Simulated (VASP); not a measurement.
# C in VASP: further runs, part 2 of 2

VASP 6.6.1. Earlier steps stand in the parts before.

### 4 Electric field gradients, LDA (5.53 Å³/atom)

This run uses another cell than the first one, of 5.53 Å³/atom.

Contents of INCAR:

```
  ALGO = Normal
  EDIFF = 1E-8
  ENCUT = 520
  GGA_COMPAT = False
  ISIF = 2
  ISMEAR = -1
  LASPH = True
  LCHARG = False
  LEFG = True
  LREAL = False
  LWAVE = False
  NBANDS = 11
  NELM = 120
  PREC = Accurate
  SIGMA = 0.08
```

Contents of KPOINTS:

```
k-points
0
Gamma
  20 20 20
```

Contents of POSCAR:

```
C
1.0
    0.0000000000      1.7684127368      1.7684127368
    1.7684127368      0.0000000000      1.7684127368
    1.7684127368      1.7684127368      0.0000000000
C
2
Direct
    0.5000000000      0.5000000000      0.5000000000
    0.7500000000      0.7500000000      0.7500000000
```

Potentials or basis: VASP PAW LDA potentials, release 64 (C).

Launch:

```console
$ cat potpaw_LDA.64/C/POTCAR > POTCAR
$ mpirun -np 1 vasp_std > vasp.out
```

OUTCAR:

```text
EDIFF = 1E-8
   ENCUT = 520
   ISIF = 2
   ISMEAR = -1
   LASPH = True
   LREAL = False
   NELM = 120
   PREC = Accurate

 ion  position               nearest neighbor table
   1  0.500  0.500  0.500-   2 1.53   2 1.53   2 1.53   2 1.53
   2  0.750  0.750  0.750-   1 1.53   1 1.53   1 1.53   1 1.53

  LATTYP: Found a face centered cubic cell.
 ALAT       =     3.5368254736

  Lattice vectors:

 A1 = (   0.0000000000,   1.7684127368,   1.7684127368)
 A2 = (   1.7684127368,   0.0000000000,   1.7684127368)
 A3 = (   1.7684127368,   1.7684127368,   0.0000000000)

Analysis of symmetry for initial positions (statically):
=====================================================================
 Subroutine PRICEL returns:
 Original cell was already a primitive cell.

 Routine SETGRP: Setting up the symmetry group for a
 face centered cubic supercell.

 Subroutine GETGRP returns: Found 48 space group operations
 (whereof 24 operations were pure point group operations)
 out of a pool of 48 trial point group operations.

[... 523 lines left out ...]
     0.000000000  1.768412737  1.768412737    -0.282739425  0.282739425  0.282739425
     1.768412737  0.000000000  1.768412737     0.282739425 -0.282739425  0.282739425
     1.768412737  1.768412737  0.000000000     0.282739425  0.282739425 -0.282739425

 POSITION                                       TOTAL-FORCE (eV/Angst)
 -----------------------------------------------------------------------------------
      1.76841      1.76841      1.76841        -0.000000     -0.000000      0.000000
      2.65262      2.65262      2.65262         0.000000      0.000000     -0.000000
 -----------------------------------------------------------------------------------
    total drift:                                0.000000     -0.000000      0.000000

  FREE ENERGIE OF THE ION-ELECTRON SYSTEM (eV)
  ---------------------------------------------------
  free  energy   TOTEN  =       -20.2454899787 eV

  energy  without entropy=      -20.2454899786  energy(sigma->0) =      -20.24548998

 Electric field gradients (V/A^2)
---------------------------------------------------------------------
 ion       V_xx      V_yy      V_zz      V_xy      V_xz      V_yz
---------------------------------------------------------------------
   1       0.000    -0.000     0.000    -0.000    -0.000    -0.000
   2      -0.000    -0.000     0.000    -0.000    -0.000    -0.000
---------------------------------------------------------------------

 Electric field gradients after diagonalization (V/A^2)
 (convention: |V_zz| > |V_xx| > |V_yy|)
----------------------------------------------------------------------
 ion       V_xx      V_yy      V_zz     asymmetry (V_yy - V_xx)/ V_zz
----------------------------------------------------------------------
   1       0.000     0.000    -0.000       0.000
   2       0.000     0.000    -0.000       0.000
----------------------------------------------------------------------

           NMR quadrupolar parameters

 Cq : quadrupolar parameter    Cq=e*Q*V_zz/h
 eta: asymmetry parameters     (V_yy - V_xx)/ V_zz
 Q  : nuclear electric quadrupole moment in mb (millibarn)
----------------------------------------------------------------------
 ion       Cq(MHz)       eta       Q (mb)
----------------------------------------------------------------------
   1      -0.000       0.000       1.000
   2      -0.000       0.000       1.000
----------------------------------------------------------------------
```

OSZICAR:

```text
N       E                     dE             d eps       ncg     rms          rms(c)
DAV:   1    -0.140784820804E+01   -0.14078E+01   -0.47861E+03  5983   0.698E+02
DAV:   2    -0.207538732431E+02   -0.19346E+02   -0.18762E+02  7381   0.128E+02
DAV:   3    -0.211035652768E+02   -0.34969E+00   -0.34880E+00  6589   0.130E+01
DAV:   4    -0.211041720127E+02   -0.60674E-03   -0.60672E-03  6107   0.686E-01
DAV:   5    -0.211041728007E+02   -0.78802E-06   -0.78801E-06  6484   0.229E-02    0.589E+00
DAV:   6    -0.204672106691E+02    0.63696E+00   -0.34016E-01  5818   0.406E+00    0.342E+00
DAV:   7    -0.202456079568E+02    0.22160E+00   -0.40354E-01  6174   0.443E+00    0.754E-01
DAV:   8    -0.202455044272E+02    0.10353E-03   -0.98016E-03  5941   0.819E-01    0.293E-02
DAV:   9    -0.202454884032E+02    0.16024E-04   -0.37621E-05  6385   0.476E-02    0.209E-02
DAV:  10    -0.202454900580E+02   -0.16548E-05   -0.22336E-06  6196   0.123E-02    0.494E-03
DAV:  11    -0.202454899884E+02    0.69646E-07   -0.95572E-08  6250   0.232E-03    0.588E-04
DAV:  12    -0.202454899787E+02    0.96255E-08   -0.17780E-09  3554   0.385E-04
   1 F= -.20245490E+02 E0= -.20245490E+02  d E =-.103358E-09
```

Run time: 30 s. Hardware: 1 thread of Intel Xeon 8481C, shared host; peak memory 0.13 GiB.

Results:

```
Free energy                             : -20.2455 eV
Pressure                                : -0.4 GPa
Band gap on the k mesh                  : 4.16 eV (least direct gap 5.61 eV)
Largest electric field gradient by atom : under 0.05 V/Å² on every atom
```

### 5 Summary

```tsv
potentials or basis	cell	cutoff (eV)	gap on the mesh (eV)	pressure (GPa)
VASP PAW LDA potentials, release 64 (C)	a = 2.530 Å, angles 60.0°, 2 atoms	520	4.08	-15.8
VASP PAW LDA potentials, release 64 (C_h)	a = 2.548 Å, angles 58.7°, 2 atoms	1000	4.06	-11.5
VASP PAW LDA potentials, release 64 (C)	a = 2.501 Å, angles 60.0°, 2 atoms	520	4.16	-0.4
```

Alike in all rows: task electric field gradients; level LDA; no spin polarisation; k mesh 20 × 20 × 20; smearing fermi-dirac 0.08 eV.

Caveats: the cell stands under tension (at least some runs).

Total energies depend on the potentials used, so only differences within one code and one set of settings carry meaning.
